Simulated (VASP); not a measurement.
# CoPtO2 (R-3m) in VASP: notebook

Runs on CoPtO2. Level: PBEsol. Tasks: single point.

Everything below comes from runs of VASP 6.6.1. Logs are shortened: lines on timing, memory, paths and dates and some standing lists are left out, and cuts for length are marked.

### Step 1. The cell of the first run

The structure is trigonal, space group R-3m (No. 166). The conventional cell has a = 2.642 Å, b = 2.642 Å, c = 18.360 Å, α = 90.00°, β = 90.00°, γ = 120.00°. Within 2.5 Å of Co (site symmetry -3m) lie 6 O at 1.85 Å. Pt (site symmetry -3m) has 2 O at 2.01 Å and 6 Pt at 2.64 Å within 2.7 Å. O (site symmetry 3m) has 3 Co at 1.85 Å and 1 Pt at 2.01 Å and 9 O at 2.60 to 2.64 Å within 2.7 Å.

### Step 2. Single point, PBEsol (biaxial strain in the a-b plane: -6.0 %, then relaxed in part)

File INCAR:

```
SYSTEM = CoPtO2
PREC = Accurate
ENCUT = 520
EDIFF = 1E-6
ISMEAR = 0
SIGMA = 0.1
LREAL = .FALSE.
LASPH = .TRUE.
NELM = 60
ALGO = Normal
ISIF = 2
LWAVE = .FALSE.
LCHARG = .FALSE.
GGA = PS
NBANDS = 58
```

File KPOINTS:

```
Automatic mesh
0
G
  12 12 2
  0 0 0
```

File POSCAR:

```
CoPtO2
1.0
    2.6415721354      0.0000000000      0.0000000000
   -1.3207860677      2.2876685752      0.0000000000
    0.0000000000      0.0000000000     18.3598155665
Co Pt O
3 3 6
Direct
    0.6666666667      0.3333333333      0.8333333333
    0.3333333333      0.6666666667      0.1666666667
    0.0000000000      0.0000000000      0.5000000000
    0.0000000000      0.0000000000      0.0000000000
    0.6666666667      0.3333333333      0.3333333333
    0.3333333333      0.6666666667      0.6666666667
    0.0000000000      0.0000000000      0.8905393840
    0.3333333333      0.6666666667      0.7761272827
    0.6666666667      0.3333333333      0.2238727173
    0.0000000000      0.0000000000      0.1094606160
    0.3333333333      0.6666666667      0.5572060506
    0.6666666667      0.3333333333      0.4427939494
```

Potentials or basis: VASP PAW PBE potentials, release 64 (Co, Pt, O).

The run is started by

```sh
$ cat potpaw_PBE.64/Co/POTCAR potpaw_PBE.64/Pt/POTCAR potpaw_PBE.64/O/POTCAR > POTCAR
$ mpirun -np 1 vasp_std > vasp.out
```

OUTCAR:

```text
SYSTEM = CoPtO2
   PREC = Accurate
   ENCUT = 520
   EDIFF = 1E-6
   ISMEAR = 0
   LREAL = .FALSE.
   LASPH = .TRUE.
   NELM = 60
   ISIF = 2
   GGA = PS

 ion  position               nearest neighbor table
   1  0.667  0.333  0.833-   8 1.85   8 1.85   8 1.85   7 1.85   7 1.85   7 1.85
   2  0.333  0.667  0.167-   9 1.85   9 1.85   9 1.85  10 1.85  10 1.85  10 1.85
   3  0.000  0.000  0.500-  11 1.85  12 1.85  12 1.85  11 1.85  12 1.85  11 1.85
   4  0.000  0.000  0.000-   7 2.01  10 2.01
   5  0.667  0.333  0.333-   9 2.01  12 2.01
   6  0.333  0.667  0.667-   8 2.01  11 2.01
   7  0.000  0.000  0.891-   1 1.85   1 1.85   1 1.85   4 2.01
   8  0.333  0.667  0.776-   1 1.85   1 1.85   1 1.85   6 2.01
   9  0.667  0.333  0.224-   2 1.85   2 1.85   2 1.85   5 2.01
  10  0.000  0.000  0.109-   2 1.85   2 1.85   2 1.85   4 2.01
  11  0.333  0.667  0.557-   3 1.85   3 1.85   3 1.85   6 2.01
  12  0.667  0.333  0.443-   3 1.85   3 1.85   3 1.85   5 2.01

  LATTYP: Found a hexagonal cell.
 ALAT       =     2.6415721354
 C/A-ratio  =     6.9503366274

  Lattice vectors:

 A1 = (   2.6415721354,   0.0000000000,   0.0000000000)
 A2 = (  -1.3207860677,   2.2876685752,   0.0000000000)
 A3 = (   0.0000000000,   0.0000000000,  18.3598155665)

Analysis of symmetry for initial positions (statically):
=====================================================================
 Subroutine PRICEL returns following result:

  LATTYP: Found a trigonal (rhomboedric) cell.
 ALAT       =     6.3071083163
 COS(alpha) =     0.9122929759

  Lattice vectors:

 A1 = (   1.3207860680,  -0.7625561919,  -6.1199385234)
 A2 = (  -1.3207860682,  -0.7625561914,  -6.1199385197)
 A3 = (   0.0000000003,   1.5251123833,  -6.1199385234)

   3 primitive cells build up your supercell.

 Routine SETGRP: Setting up the symmetry group for a
 hexagonal supercell.

 Subroutine GETGRP returns: Found 12 space group operations
 (whereof 12 operations were pure point group operations)
 out of a pool of 24 trial point group operations.

The static configuration has the point symmetry D_3d.

Analysis of symmetry for dynamics (positions and initial velocities):
=====================================================================
 Subroutine PRICEL returns following result:

  LATTYP: Found a trigonal (rhomboedric) cell.
 ALAT       =     6.3071083163
 COS(alpha) =     0.9122929759

  Lattice vectors:

 A1 = (   1.3207860680,  -0.7625561919,  -6.1199385234)
 A2 = (  -1.3207860682,  -0.7625561914,  -6.1199385197)
 A3 = (   0.0000000003,   1.5251123833,  -6.1199385234)

   3 primitive cells build up your supercell.

 Routine SETGRP: Setting up the symmetry group for a
 hexagonal supercell.

 Subroutine GETGRP returns: Found 12 space group operations
 (whereof 12 operations were pure point group operations)
 out of a pool of 24 trial point group operations.

The dynamic configuration has the point symmetry D_3d.

 Subroutine INISYM returns: Found 12 space group operations
 (whereof 12 operations are pure point group operations),
 and found     3 'primitive' translations

----------------------------------------------------------------------------------------

                                     Primitive cell

  volume of cell :      36.9830

  direct lattice vectors                    reciprocal lattice vectors
     1.320786068 -0.762556192 -6.119938523     0.378562442 -0.218563128 -0.054466778
    -1.320786068 -0.762556191 -6.119938520    -0.378562443 -0.218563128 -0.054466778
     0.000000000  1.525112383 -6.119938523     0.000000000  0.437126256 -0.054466778

  length of vectors
     6.307108316  6.307108313  6.307108316     0.440506520  0.440506520  0.440506520

  position of ions in fractional coordinates (direct lattice)
     0.500000000  0.500000000  0.500000000
     0.000000000  0.000000000  0.000000000
     0.109460616  0.109460616  0.109460616
     0.890539384  0.890539384  0.890539384

  ion indices of the primitive-cell ions
   primitive index   ion index
                 1           1
                 2           4
                 3           9
                 4          12

----------------------------------------------------------------------------------------

 KPOINTS: Automatic mesh

Automatic generation of k-mesh.
 Grid dimensions read from file:
 generate k-points for:   12   12    2

 Generating k-lattice:

  Cartesian coordinates                     Fractional coordinates (reciprocal lattice)
     0.031546870  0.018213594  0.000000000     0.083333333  0.000000000  0.000000000
     0.000000000  0.036427188  0.000000000     0.000000000  0.083333333  0.000000000
     0.000000000  0.000000000  0.027233389     0.000000000  0.000000000  0.500000000

  Length of vectors
     0.036427188  0.036427188  0.027233389

  Shift w.r.t. Gamma in fractional coordinates (k-lattice)
     0.000000000  0.000000000  0.000000000

 Subroutine IBZKPT returns following result:
 ===========================================

 Found     38 irreducible k-points:

 Following reciprocal coordinates:
            Coordinates               Weight
  0.000000  0.000000  0.000000      1.000000
  0.083333  0.000000  0.000000      6.000000
  0.166667  0.000000  0.000000      6.000000
  0.250000  0.000000  0.000000      6.000000
  0.333333  0.000000  0.000000      6.000000
  0.416667  0.000000  0.000000      6.000000
[... 16 lines left out ...]
  0.250000  0.000000  0.500000      6.000000
  0.333333  0.000000  0.500000      6.000000
 [... further k-points ...]
   k-points           NKPTS =     38   k-points in BZ     NKDIM =     38   number of bands    NBANDS=     58
   number of dos      NEDOS =    301   number of ions     NIONS =     12
   total plane-waves  NPLWV =  56000
   dimension x,y,z NGX =    20 NGY =   20 NGZ =  140
   dimension x,y,z NGXF=    40 NGYF=   40 NGZF=  280
   ions per type =               3   3   6
   NGX,Y,Z   is equivalent  to a cutoff of  12.59, 12.59, 12.68 a.u.
   NGXF,Y,Z  is equivalent  to a cutoff of  25.17, 25.17, 25.35 a.u.
 SYSTEM =  CoPtO2
   PREC   = accura    normal or accurate (medium, high low for compatibility)
   ISTART =      0    job   : 0-new  1-cont  2-samecut
   ICHARG =      2    charge: 1-file 2-atom 10-const
   ISPIN  =      1    spin polarized calculation?
   LNONCOLLINEAR =      F non collinear calculations
   LSORBIT =      F    spin-orbit coupling
   LASPH  =      T    aspherical Exc in radial PAW
   ENCUT  =  520.0 eV  38.22 Ry    6.18 a.u.   4.91  4.91 34.14*2*pi/ulx,y,z
   NELM   =     60;   NELMIN=  2; NELMDL= -5     # of ELM steps
   EDIFF  = 0.1E-05   stopping-criterion for ELM
   LREAL  =      F    real-space projection
   EDIFFG = 0.1E-04   stopping-criterion for IOM
   NSW    =      0    number of steps for IOM
   IBRION =     -1    ionic relax: 0-MD 1-quasi-New 2-CG
   NFREE  =      0    steps in history (QN), initial steepest desc. (CG)
   ISIF   =      2    stress and relaxation
   ISYM   =      2    0-nonsym 1-usesym 2-fastsym
   POTIM  = 0.5000    time-step for ionic-motion
   TEBEG  =    0.0;   TEEND  =   0.0 temperature during run
   PSTRESS=    0.0 pullay stress
   NELECT =      93.0000    total number of electrons
   NUPDOWN=      -1.0000    fix difference up-down
   EMIN   =  10.00;   EMAX   =-10.00  energy-range for DOS
   EFERMI =   0.00;   METHOD = LEGACY
   ISMEAR =     0;   SIGMA  =   0.10  broadening in eV -4-tet -1-fermi 0-gaus
   EFERMI_NEDOS =   21; number of points for ismear=-14 and -15
   IALGO  =     38    algorithm
   IMIX   =      4    mixing-type and parameters
     AMIX     =   0.40;   BMIX     =  1.00
     AMIX_MAG =   1.60;   BMIX_MAG =  1.00
  volume/ion in A,a.u.               =       9.25        62.39
  Fermi-wavevector in a.u.,A,eV,Ry     =   1.543575  2.916935 32.417581  2.382625
  Thomas-Fermi vector in A             =   2.649219
   LORBIT       =      0    0 simple, 1 ext, 2 COOP (PROOUT), +10 PAW based schemes
   GGA     = PS    functional components
   LHFCALC =     F    Hartree Fock is set to
   AEXX    =    0.0000 exact exchange contribution
   IVDW    =     0    specifies the selected vdW correction
   LEPSILON=     F    determine dielectric tensor
   LRPA    =     F    only Hartree local field effects (RPA)
 non-spin polarized calculation
 Gauss-broadening in eV      SIGMA  =   0.10
  energy-cutoff  :      520.00
  volume of cell :      110.95
 maximum number of plane-waves:      3060
 NGX is ok and might be reduce to    20
   NGX =  9   NGY =  9   NGZ = 69

 number of electron      93.0000006 magnetization

 Free energy of the ion-electron system (eV)
  ---------------------------------------------------
  ext. energy  EPLUGINS =         0.00000000
  ---------------------------------------------------
  free energy    TOTEN  =       -84.75905330 eV

  energy without entropy =      -84.74045150  energy(sigma->0) =      -84.74975240

 E-fermi :  10.4989     XC(G=0): -13.5774

 val. band max:       10.4942028144   @ k =   0.2500   0.0000   0.0000
 cond. band min:      10.5216305966   @ k =   0.2500   0.0833   0.0000
 fundamental gap:      0.0274277823
 Fermi energy:        10.4988901707

 k-point     1 :       0.0000    0.0000    0.0000
  band No.  band energies     occupation
      1     -11.9700      2.00000
      2     -11.8134      2.00000
      3     -11.8133      2.00000
      4     -10.4186      2.00000
      5     -10.4186      2.00000
      6     -10.1641      2.00000
[... 50 lines left out ...]
     57      13.3329      0.00000
     58      15.2757      0.00000

 k-point     2 :       0.0833    0.0000    0.0000
  band No.  band energies     occupation
      1     -11.8654      2.00000
      2     -11.7092      2.00000
      3     -11.7086      2.00000
      4     -10.3808      2.00000
      5     -10.3799      2.00000
      6     -10.1311      2.00000
[... 50 lines left out ...]
     57      13.4931      0.00000
     58      15.7909      0.00000

 k-point     3 :       0.1667    0.0000    0.0000
  band No.  band energies     occupation
      1     -11.5690      2.00000
      2     -11.4153      2.00000
      3     -11.4100      2.00000
      4     -10.2789      2.00000
      5     -10.2715      2.00000
      6     -10.0404      2.00000
[... 1216 lines left out ...]
      3     -10.9066      2.00000
      4     -10.2193      2.00000
      5      -9.9914      2.00000
      6      -9.9690      2.00000
[... 50 lines left out ...]
     57      14.1495      0.00000
     58      18.2836      0.00000

 k-point    24 :       0.3333    0.0000    0.5000
  band No.  band energies     occupation
      1     -10.6314      2.00000
      2     -10.5846      2.00000
      3     -10.4268      2.00000
      4     -10.0624      2.00000
      5      -9.8743      2.00000
      6      -9.8163      2.00000
[... 50 lines left out ...]
     57      14.1390      0.00000
     58      19.3276      0.00000

 [... further k-points ...]
[... 5 lines left out ...]
  --------------------------------------------------------------------------------------
  -------------------------------------------------------------------------------------
  Total       24.7686682     24.7686682      0.4812895      0.0000000      0.0000000      0.0000000
  in kB      357.6756228    357.6756228      6.9501323      0.0000000      0.0000000      0.0000000
  external PRESSURE =     240.7671260 kB  Pullay stress =       0.0000000 kB

 VOLUME and BASIS-vectors are now :
 -----------------------------------------------------------------------------
  energy-cutoff  :      520.00
  volume of cell :      110.95
      direct lattice vectors                 reciprocal lattice vectors
     2.641572135  0.000000000  0.000000000     0.378562443  0.218563128  0.000000000
    -1.320786068  2.287668575  0.000000000     0.000000000  0.437126256  0.000000000
     0.000000000  0.000000000 18.359815567     0.000000000  0.000000000  0.054466778

 POSITION                                       TOTAL-FORCE (eV/Angst)
 -----------------------------------------------------------------------------------
      1.32079      0.76256     15.29985        -0.000000     -0.000000     -0.000000
     -0.00000      1.52511      3.05997        -0.000000     -0.000000     -0.000000
      0.00000      0.00000      9.17991        -0.000000     -0.000000     -0.000000
      0.00000      0.00000      0.00000        -0.000000     -0.000000     -0.000000
      1.32079      0.76256      6.11994        -0.000000     -0.000000     -0.000000
     -0.00000      1.52511     12.23988        -0.000000     -0.000000     -0.000000
      0.00000      0.00000     16.35014        -0.000000      0.000000      0.013527
     -0.00000      1.52511     14.24955         0.000000      0.000000     -0.013527
      1.32079      0.76256      4.11026        -0.000000      0.000000      0.013527
      0.00000      0.00000      2.00968         0.000000      0.000000     -0.013527
     -0.00000      1.52511     10.23020        -0.000000     -0.000000      0.013527
      1.32079      0.76256      8.12962         0.000000     -0.000000     -0.013527
 -----------------------------------------------------------------------------------
    total drift:                                0.000000      0.000000      0.000000

  FREE ENERGIE OF THE ION-ELECTRON SYSTEM (eV)
  ---------------------------------------------------
  free  energy   TOTEN  =       -84.7590532992 eV

  energy  without entropy=      -84.7404514980  energy(sigma->0) =      -84.74975240
```

It took 8.5 min on 1 thread of Intel Xeon Platinum 8375C at 2.90GHz (Ice Lake), shared host; peak memory 0.35 GiB.

What came out:

```
Free energy            : -84.7591 eV
Pressure               : 24.1 GPa
Largest force          : 0.014 eV/Å
Band gap on the k mesh : zero (an odd number of electrons rules out a gap without spin polarisation)
```

Forces on the atoms (eV/Å):
```
Co   0.000  0.000  0.000
Co   0.000  0.000  0.000
Co   0.000  0.000  0.000
Pt   0.000  0.000  0.000
Pt   0.000  0.000  0.000
Pt   0.000  0.000  0.000
O    0.000  0.000  0.014
O    0.000  0.000 -0.014
O    0.000  0.000  0.014
O    0.000  0.000 -0.014
O    0.000  0.000  0.014
O    0.000  0.000 -0.014
```

Caveat: the cell differs from its parent crystal (biaxial strain in the a-b plane: -6.0 %, then relaxed in part); the stress differs along the axes, from 1 to 36 GPa; the PAW data sets were made with another functional, which shifts forces and pressure a little; spin-orbit coupling is left out, which moves the levels of the heavy elements; an odd number of electrons without spin polarisation forces a metal; a magnetic or distorted state may lie lower; the run has no spin polarisation; semilocal functionals often make such compounds metallic where correlation or magnetic order opens a gap, which also shifts bond lengths.

### Step 3. Single point, PBEsol (biaxial strain in the a-b plane: -6.0 %)

File INCAR:

```
SYSTEM = CoPtO2
PREC     = Accurate       ! precision mode
ENCUT    = 520            ! plane-wave cutoff, eV
EDIFF    = 1E-6           ! SCF threshold, eV
ISMEAR   = 0              ! smearing method
SIGMA    = 0.1            ! smearing width, eV
LREAL    = .FALSE.        ! projectors in reciprocal space
LASPH    = .TRUE.         ! aspherical terms in the spheres
NELM     = 80             ! most SCF steps
ALGO     = Normal         ! electronic algorithm
ISIF     = 2              ! what is computed and relaxed
LWAVE    = .FALSE.        ! write WAVECAR
LCHARG   = .FALSE.        ! write CHGCAR
GGA      = PS             ! functional
NBANDS   = 58             ! bands
```

File KPOINTS:

```
regular mesh
0
G
  12 12 2
  0 0 0
```

File POSCAR:

```
CoPtO2
1.0
    2.6415721354      0.0000000000      0.0000000000
   -1.3207860677      2.2876685752      0.0000000000
    0.0000000000      0.0000000000     18.3336978086
Co Pt O
3 3 6
Direct
    0.6666666667      0.3333333333      0.8333333333
    0.3333333333      0.6666666667      0.1666666667
    0.0000000000      0.0000000000      0.5000000000
    0.0000000000      0.0000000000      0.0000000000
    0.6666666667      0.3333333333      0.3333333333
    0.3333333333      0.6666666667      0.6666666667
    0.0000000000      0.0000000000      0.8895632044
    0.3333333333      0.6666666667      0.7771034622
    0.6666666667      0.3333333333      0.2228965378
    0.0000000000      0.0000000000      0.1104367956
    0.3333333333      0.6666666667      0.5562298711
    0.6666666667      0.3333333333      0.4437701289
```

Potentials or basis: VASP PAW PBE potentials, release 64 (Co, Pt, O).

The run is started by

```sh
$ cat potpaw_PBE.64/Co/POTCAR potpaw_PBE.64/Pt/POTCAR potpaw_PBE.64/O/POTCAR > POTCAR
$ mpirun -np 1 vasp_std > vasp.out
```

Wall time 6.5 min (1 thread of Intel Xeon Platinum 8375C at 2.90GHz (Ice Lake), shared host); peak memory 0.35 GiB.

The run converged. Its results:

| Quantity | Value |
| --- | --- |
| Free energy | -84.7291 eV |
| Pressure | 25.7 GPa |
| Largest force | 0.521 eV/Å |
| Band gap on the k mesh | zero (an odd number of electrons rules out a gap without spin polarisation) |

Forces in eV/Å, atoms in the order of the input:
```
Co   0.000  0.000  0.000
Co   0.000  0.000  0.000
Co   0.000  0.000  0.000
Pt   0.000  0.000  0.000
Pt   0.000  0.000  0.000
Pt   0.000  0.000  0.000
O    0.000  0.000  0.521
O    0.000  0.000 -0.521
O    0.000  0.000  0.521
O    0.000  0.000 -0.521
O    0.000  0.000  0.521
O    0.000  0.000 -0.521
```

Stress tensor (GPa, compression positive):
```
37.91  0.00  0.00
 0.00 37.91  0.00
 0.00  0.00  1.31
```

Levels at points of the mesh, in eV from the Fermi level:
| k point | band 46 | band 47 | band 48 | band 49 | band 50 | band 51 |
| --- | --- | --- | --- | --- | --- | --- |
| (0.00, 0.00, 0.00) | -1.21 | -1.21 | -1.21 | 1.39 | 1.39 | 1.39 |
| (0.50, 0.00, 0.00) | 0.28 | 0.48 | 0.48 | 1.34 | 1.34 | 1.60 |
| (0.00, 0.00, 0.50) | -1.48 | -1.01 | -1.01 | 1.29 | 1.29 | 1.58 |
| (0.50, 0.00, 0.50) | 0.28 | 0.28 | 0.94 | 1.18 | 1.24 | 1.53 |

Caveat: the cell differs from its parent crystal (biaxial strain in the a-b plane: -6.0 %); the stress differs along the axes, from 1 to 38 GPa; the PAW data sets were made with another functional, which shifts forces and pressure a little; spin-orbit coupling is left out, which moves the levels of the heavy elements; an odd number of electrons without spin polarisation forces a metal; a magnetic or distorted state may lie lower; the run has no spin polarisation; semilocal functionals often make such compounds metallic where correlation or magnetic order opens a gap, which also shifts bond lengths. Spin polarisation is off, so any magnetic state and its effect on volume and gap are missing.

The gap in the log of VASP goes by the Fermi energy; the results here count the filled bands.